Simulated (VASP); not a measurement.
Input of a VASP 6.6.1 run:

Contents of INCAR:

```
ALGO = Normal
EDIFF = 1E-6
ENCUT = 500
GGA_COMPAT = F
ISIF = 2
ISMEAR = -1
ISPIN = 2
LASPH = T
LCHARG = F
LDAU = T
LDAUJ = 0 0
LDAUL = -1 3
LDAUPRINT = 1
LDAUTYPE = 2
LDAUU = 0 3.9
LMAXMIX = 6
LORBIT = 11
LREAL = F
LWAVE = F
MAGMOM = 0 0 7 7
NBANDS = 45
NELM = 200
PREC = Accurate
SIGMA = 0.1
```

File KPOINTS:

```
k-points
0
Gamma
  4 8 8
```

File POSCAR:

```
CmBi
1.0
    0.0000000000      6.3280000000      6.3280000000
    3.1640000000      0.0000000000      3.1640000000
    3.1640000000      3.1640000000      0.0000000000
Bi Cm
2 2
Direct
    0.0000000000      0.0000000000      0.0000000000
    0.5000000000      0.0000000000      0.0000000000
    0.2500000000      0.5000000000      0.5000000000
    0.7500000000      0.5000000000      0.5000000000
```

Potentials or basis: VASP PAW LDA potentials, release 64 (Bi_d, Cm).

Run with:

```sh
$ cat potpaw_LDA.64/Bi_d/POTCAR potpaw_LDA.64/Cm/POTCAR > POTCAR
$ mpirun -np 1 vasp_std > vasp.out
```

(1) What does it give for the pressure?

(2) Estimate the net moment.

(3) Estimate the site moments.

Results:

(1) -0.9 GPa.

(2) 13.99 μB per cell.

(3) Bi -0.09; Cm +6.81 μB.

Caveat: the magnetic or orbital state may not be the lowest; the U is typed as a test and isn't derived for this compound.

Run time: the LDA+U single point behind this (4 atoms in its input) took 55 min on one MPI rank of Intel Xeon 8259CL. The host was shared with other jobs.
